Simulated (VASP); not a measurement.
Wanted: the native input for a VASP 6.6.1 run.

```
Task                   : single point
Functional             : PBE
Potentials or basis    : VASP PAW PBE potentials, release 64 (Mg_sv, O)
Cutoff                 : 620 eV
k mesh                 : 2 × 2 × 2
Occupations            : fermi-dirac, width 0.05 eV
Spin                   : collinear spin
Starting moments       : [0.0, 0.0, 0.0, 0.0, 0.0, 0.0, 0.0, 0.0, 0.0, 0.0, 0.0, 0.0, 0.0, 0.0, 0.0, 0.0, 1.0] μB
Dipole correction      : no
Further INCAR settings : LREAL = Auto; ALGO = Normal; EDIFF = 1e-06; NBANDS = 85
```

The structure of Mg8O9 (a cell with a defect) lies in POSCAR:

```
Mg8O9
1.0
    0.0000000000      3.8280000000      3.8280000000
    3.8280000000      0.0000000000      3.8280000000
    3.8280000000      3.8280000000      0.0000000000
Mg O
8 9
Direct
   -0.0038735874     -0.0045265795      0.0189476876
    0.0028922484      0.0022783875      0.5122097310
    0.0334828035      0.4810524425     -0.0098274889
    0.0334656814      0.4810729216      0.5249965230
    0.4817131495      0.0328154313     -0.0097842739
    0.4817272901      0.0328364946      0.5249953027
    0.5122962564      0.5116922949      0.0027939484
    0.5191945166      0.5185455030      0.4958805608
    0.2576125887      0.2569884556      0.2575554297
    0.2576460008      0.2569936216      0.7575374631
    0.2575573361      0.7569604728      0.2575288317
    0.2575815073      0.7569397301      0.7574979601
    0.7576006971      0.2569454257      0.2575003602
    0.7575609337      0.2569563819      0.7575144579
    0.7577494499      0.7570185953      0.1350396051
    0.7575842927      0.7569368358      0.7575966685
    0.7576238352      0.7570010854      0.3799489330
```

One way to write it, as run:

INCAR

```
PREC     = Accurate       # precision mode
ENCUT    = 620            # plane-wave cutoff, eV
EDIFF    = 1E-6           # SCF threshold, eV
ISMEAR   = -1             # smearing method
SIGMA    = 0.05           # smearing width, eV
LREAL    = Auto         
LASPH    = True           # aspherical terms in the spheres
NELM     = 200            # most SCF steps
ALGO     = Normal         # electronic algorithm
ISIF     = 2              # what is computed and relaxed
LWAVE    = False          # write WAVECAR
LCHARG   = False          # write CHGCAR
ISPIN    = 2              # spin polarisation
MAGMOM   = 0 0 0 0 0 0 0 0 0 0 0 0 0 0 0 0 1 # initial moments
LORBIT   = 11             # projections on sites
GGA      = PE             # functional
NBANDS   = 85             # bands
GGA_COMPAT= False
```

KPOINTS

```
regular mesh
0
Gamma
  2 2 2
```

Potentials or basis: VASP PAW PBE potentials, release 64 (Mg_sv, O).

The run is started by

```bash
$ cat potpaw_PBE.64/Mg_sv/POTCAR potpaw_PBE.64/O/POTCAR > POTCAR
$ mpirun -np 1 vasp_std > vasp.out
```

It gave:

```yaml
Pressure: 129.8 GPa
Largest_force: 0.357 eV/Å
Band_gap_on_the_k_mesh: 6.43 eV
Net_moment: 0.00 μB per cell
Valence_electrons_inside_the_program's_atomic_spheres: Mg 8.24, 8.25, 8.33 (each value once); O 5.31, 5.43, 5.37, 5.32 (each value once)
```

Caveat: the k points lie up to 0.71 Å⁻¹ apart.

Run time: 6.5 min on 1 thread of Intel(R) Xeon(R) Platinum 8488C (Sapphire Rapids), with other jobs on the host, peak memory 0.45 GiB.
